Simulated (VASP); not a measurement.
# C in VASP: single point with PBEsol

Aim: the single point of C with PBEsol.

Everything below comes from runs of VASP 6.6.1. Logs are shortened: lines on timing, memory, paths and dates and some standing lists are left out, and cuts for length are marked.

## 1. The cell of the first run

The cell holds a sheet with vacuum, 2 atoms: a = 2.459 Å, b = 2.459 Å, c = 23.800 Å, α = 90.00°, β = 90.00°, γ = 120.00°.

## 2. Single point, PBEsol

INCAR reads:

```
PREC = Accurate
ENCUT = 520
EDIFF = 1E-6
ISMEAR = 0
SIGMA = 0.03
LREAL = F
LASPH = T
NELM = 120
ALGO = Normal
ISIF = 2
LWAVE = F
LCHARG = F
LDIPOL = T
IDIPOL = 3
DIPOL = 0.5 0.5 0.294
GGA = PS
NBANDS = 11
GGA_COMPAT = F
NELMDL = -8
```

KPOINTS reads:

```
regular mesh
0
Gamma
  18 18 1
```

POSCAR reads:

```
C
1.0
    2.4586883998      0.0000000000      0.0000000000
   -1.2293441999      2.1292866142      0.0000000000
    0.0000000000      0.0000000000     23.8000000000
C
2
Direct
    0.3333333333      0.6666666667      0.2941176471
    0.6666666667      0.3333333333      0.2941176471
```

Potentials or basis: VASP PAW PBE potentials, release 64 (C).

Started as:

```sh
> cat potpaw_PBE.64/C/POTCAR > POTCAR
> mpirun -np 1 vasp_std > vasp.out
```

OUTCAR:

```text
PREC = Accurate
   ENCUT = 520
   EDIFF = 1E-6
   ISMEAR = 0
   LREAL = F
   LASPH = T
   NELM = 120
   ISIF = 2
   GGA = PS
   NELMDL = -8

 ion  position               nearest neighbor table
   1  0.333  0.667  0.294-   2 1.42   2 1.42   2 1.42
   2  0.667  0.333  0.294-   1 1.42   1 1.42   1 1.42

  LATTYP: Found a hexagonal cell.
 ALAT       =     2.4586883998
 C/A-ratio  =     9.6799578189

  Lattice vectors:

 A1 = (   2.4586883998,   0.0000000000,   0.0000000000)
 A2 = (  -1.2293441999,   2.1292866142,   0.0000000000)
 A3 = (   0.0000000000,   0.0000000000,  23.8000000000)

Analysis of symmetry for initial positions (statically):
=====================================================================
 Subroutine PRICEL returns:
 Original cell was already a primitive cell.

 Routine SETGRP: Setting up the symmetry group for a
 hexagonal supercell.

 Subroutine GETGRP returns: Found 24 space group operations
 (whereof 12 operations were pure point group operations)
 out of a pool of 24 trial point group operations.

The static configuration has the point symmetry C_6v.
 The point group associated with its full space group is D_6h.

Analysis of symmetry for dynamics (positions and initial velocities):
=====================================================================
 Subroutine PRICEL returns:
 Original cell was already a primitive cell.

 Routine SETGRP: Setting up the symmetry group for a
 hexagonal supercell.

 Subroutine GETGRP returns: Found 24 space group operations
 (whereof 12 operations were pure point group operations)
 out of a pool of 24 trial point group operations.

The dynamic configuration has the point symmetry C_6v.
 The point group associated with its full space group is D_6h.

 Subroutine INISYM returns: Found 24 space group operations
 (whereof 12 operations are pure point group operations),
 and found     1 'primitive' translations

----------------------------------------------------------------------------------------

                                     Primitive cell

  volume of cell :     124.5990

  direct lattice vectors                    reciprocal lattice vectors
     2.458688400  0.000000000  0.000000000     0.406720917  0.234820431  0.000000000
    -1.229344200  2.129286614  0.000000000     0.000000000  0.469640862  0.000000000
     0.000000000  0.000000000 23.800000000     0.000000000  0.000000000  0.042016807

  length of vectors
     2.458688400  2.458688400 23.800000000     0.469640862  0.469640862  0.042016807

  position of ions in fractional coordinates (direct lattice)
     0.333333333  0.666666667  0.294117647
     0.666666667  0.333333333  0.294117647

  ion indices of the primitive-cell ions
   primitive index   ion index
                 1           1
                 2           2

----------------------------------------------------------------------------------------

 KPOINTS: regular mesh

Automatic generation of k-mesh.
 Grid dimensions read from file:
 generate k-points for:   18   18    1

 Generating k-lattice:

  Cartesian coordinates                     Fractional coordinates (reciprocal lattice)
     0.022595606  0.013045579  0.000000000     0.055555556  0.000000000  0.000000000
     0.000000000  0.026091159  0.000000000     0.000000000  0.055555556  0.000000000
     0.000000000  0.000000000  0.042016807     0.000000000  0.000000000  1.000000000

  Length of vectors
     0.026091159  0.026091159  0.042016807

  Shift w.r.t. Gamma in fractional coordinates (k-lattice)
     0.000000000  0.000000000  0.000000000

 Subroutine IBZKPT returns following result:
 ===========================================

 Found     37 irreducible k-points:

 Following reciprocal coordinates:
            Coordinates               Weight
  0.000000  0.000000  0.000000      1.000000
  0.055556  0.000000  0.000000      6.000000
  0.111111  0.000000  0.000000      6.000000
  0.166667  0.000000  0.000000      6.000000
  0.222222  0.000000  0.000000      6.000000
  0.277778  0.000000  0.000000      6.000000
[... 16 lines left out ...]
  0.333333  0.111111  0.000000     12.000000
  0.388889  0.111111  0.000000     12.000000
 [... further k-points ...]
   k-points           NKPTS =     37   k-points in BZ     NKDIM =     37   number of bands    NBANDS=     11
   number of dos      NEDOS =    301   number of ions     NIONS =      2
   total plane-waves  NPLWV =  58320
   dimension x,y,z NGX =    18 NGY =   18 NGZ =  180
   dimension x,y,z NGXF=    36 NGYF=   36 NGZF=  360
   ions per type =               2
   NGX,Y,Z   is equivalent  to a cutoff of  12.17, 12.17, 12.57 a.u.
   NGXF,Y,Z  is equivalent  to a cutoff of  24.34, 24.34, 25.15 a.u.
 SYSTEM =  unknown system
   PREC   = accura    normal or accurate (medium, high low for compatibility)
   ISTART =      0    job   : 0-new  1-cont  2-samecut
   ICHARG =      2    charge: 1-file 2-atom 10-const
   ISPIN  =      1    spin polarized calculation?
   LNONCOLLINEAR =      F non collinear calculations
   LSORBIT =      F    spin-orbit coupling
   LASPH  =      T    aspherical Exc in radial PAW
   ENCUT  =  520.0 eV  38.22 Ry    6.18 a.u.   4.57  4.57 44.25*2*pi/ulx,y,z
   NELM   =    120;   NELMIN=  2; NELMDL= -8     # of ELM steps
   EDIFF  = 0.1E-05   stopping-criterion for ELM
   LREAL  =      F    real-space projection
   EDIFFG = 0.1E-04   stopping-criterion for IOM
   NSW    =      0    number of steps for IOM
   IBRION =     -1    ionic relax: 0-MD 1-quasi-New 2-CG
   NFREE  =      0    steps in history (QN), initial steepest desc. (CG)
   ISIF   =      2    stress and relaxation
   ISYM   =      2    0-nonsym 1-usesym 2-fastsym
   POTIM  = 0.5000    time-step for ionic-motion
   TEBEG  =    0.0;   TEEND  =   0.0 temperature during run
   PSTRESS=    0.0 pullay stress
   NELECT =       8.0000    total number of electrons
   NUPDOWN=      -1.0000    fix difference up-down
   EMIN   =  10.00;   EMAX   =-10.00  energy-range for DOS
   EFERMI =   0.00;   METHOD = LEGACY
   ISMEAR =     0;   SIGMA  =   0.03  broadening in eV -4-tet -1-fermi 0-gaus
   EFERMI_NEDOS =   21; number of points for ismear=-14 and -15
   IALGO  =     38    algorithm
   IMIX   =      4    mixing-type and parameters
     AMIX     =   0.40;   BMIX     =  1.00
     AMIX_MAG =   1.60;   BMIX_MAG =  1.00
  volume/ion in A,a.u.               =      62.30       420.42
  Fermi-wavevector in a.u.,A,eV,Ry     =   0.655541  1.238793  5.846889  0.429734
  Thomas-Fermi vector in A             =   1.726450
   LORBIT       =      0    0 simple, 1 ext, 2 COOP (PROOUT), +10 PAW based schemes
   GGA     = PS    functional components
   LHFCALC =     F    Hartree Fock is set to
   AEXX    =    0.0000 exact exchange contribution
   IVDW    =     0    specifies the selected vdW correction
   LEPSILON=     F    determine dielectric tensor
   LRPA    =     F    only Hartree local field effects (RPA)
 non-spin polarized calculation
 Gauss-broadening in eV      SIGMA  =   0.03
  energy-cutoff  :      520.00
  volume of cell :      124.60
 maximum number of plane-waves:      3406
   NGX =  9   NGY =  9   NGZ = 89

 dipolmoment           0.000000      0.000000     -0.000000 electrons x Angstroem

 number of electron       7.9999997 magnetization

 dipolmoment           0.000000      0.000000      0.000001 electrons x Angstroem

 Free energy of the ion-electron system (eV)
  ---------------------------------------------------
  ext. energy  EPLUGINS =         0.00000000
  ---------------------------------------------------
  free energy    TOTEN  =       -19.28209581 eV

  energy without entropy =      -19.28188685  energy(sigma->0) =      -19.28199133

 E-fermi :  -3.0345     XC(G=0):  -1.8186

 val. band max:       -3.0344753665   @ k =   0.3333   0.3333   0.0000
 cond. band min:      -3.0344753613   @ k =   0.3333   0.3333   0.0000
 fundamental gap:      0.0000000052
 Fermi energy:        -3.0344753640

 k-point     1 :       0.0000    0.0000    0.0000
  band No.  band energies     occupation
      1     -22.5901      2.00000
      2     -10.7433      2.00000
      3      -6.0373      2.00000
      4      -6.0373      2.00000
      5       0.3434      0.00000
      6       1.1225      0.00000
      7       1.3633      0.00000
      8       1.9680      0.00000
      9       2.2880      0.00000
     10       3.4195      0.00000
     11       3.8488      0.00000

 k-point     2 :       0.0556    0.0000    0.0000
  band No.  band energies     occupation
      1     -22.5167      2.00000
      2     -10.6553      2.00000
      3      -6.3359      2.00000
      4      -6.1966      2.00000
      5       0.4427      0.00000
      6       1.2236      0.00000
      7       1.4655      0.00000
      8       2.0695      0.00000
      9       2.3894      0.00000
     10       3.5204      0.00000
     11       3.9489      0.00000

 k-point     3 :       0.1111    0.0000    0.0000
  band No.  band energies     occupation
      1     -22.2970      2.00000
      2     -10.3922      2.00000
      3      -7.1564      2.00000
      4      -6.6191      2.00000
      5       0.7408      0.00000
      6       1.5267      0.00000
      7       1.7722      0.00000
      8       2.3740      0.00000
      9       2.6937      0.00000
     10       3.8229      0.00000
     11       4.2489      0.00000
[... 267 lines left out ...]
 k-point    23 :       0.3333    0.1111    0.0000
  band No.  band energies     occupation
      1     -18.8709      2.00000
      2     -13.9535      2.00000
      3     -10.0659      2.00000
      4      -6.5035      2.00000
      5       0.3013      0.00000
      6       5.4507      0.00000
      7       5.8218      0.00000
      8       6.3231      0.00000
      9       6.6795      0.00000
     10       7.2165      0.00000
     11       7.5657      0.00000

 k-point    24 :       0.3889    0.1111    0.0000
  band No.  band energies     occupation
      1     -17.8662      2.00000
      2     -15.2590      2.00000
      3     -10.2914      2.00000
      4      -5.5930      2.00000
      5      -0.9028      0.00000
      6       5.6702      0.00000
      7       6.9501      0.00000
      8       7.7557      0.00000
      9       8.2110      0.00000
     10       8.6934      0.00000
     11       9.0773      0.00000

 [... further k-points ...]

------------------------ aborting loop because EDIFF is reached ----------------------------------------

 vacuum level on the upper side and lower side of the slab       (xc-potential included)        -0.010        -0.010

  FORCE on cell =-STRESS in cart. coord.  units (eV):
  Direction    XX          YY          ZZ          XY          YZ          ZX
  --------------------------------------------------------------------------------------
  -------------------------------------------------------------------------------------
  Total        0.1227328      0.1227328     -0.0103661      0.0000000     -0.0000000      0.0000000
  in kB        1.5781800      1.5781800     -0.1332939      0.0000000     -0.0000000      0.0000000
  external PRESSURE =       1.0076887 kB  Pullay stress =       0.0000000 kB

 VOLUME and BASIS-vectors are now :
 -----------------------------------------------------------------------------
  energy-cutoff  :      520.00
  volume of cell :      124.60
      direct lattice vectors                 reciprocal lattice vectors
     2.458688400  0.000000000  0.000000000     0.406720917  0.234820431  0.000000000
    -1.229344200  2.129286614  0.000000000     0.000000000  0.469640862  0.000000000
     0.000000000  0.000000000 23.800000000     0.000000000  0.000000000  0.042016807

 POSITION                                       TOTAL-FORCE (eV/Angst)
 -----------------------------------------------------------------------------------
     -0.00000      1.41952      7.00000         0.000000     -0.000000      0.000000
      1.22934      0.70976      7.00000        -0.000000      0.000000      0.000000
 -----------------------------------------------------------------------------------
    total drift:                                0.000000      0.000000      0.000006

  FREE ENERGIE OF THE ION-ELECTRON SYSTEM (eV)
  ---------------------------------------------------
  free  energy   TOTEN  =       -19.2820958111 eV

  energy  without entropy=      -19.2818868520  energy(sigma->0) =      -19.28199133

 vacuum level on the upper side and lower side of the slab         1.258         1.258
```

Wall time 90 s (1 thread of Intel Xeon (Emerald Rapids), shared host); peak memory 0.23 GiB.

Results:

| Item | Value |
| --- | --- |
| Free energy | -19.2821 eV |
| Band gap on the k mesh | zero (filled and empty bands touch) |

Caveat: the PAW data sets were made with another functional, which shifts forces and pressure a little.
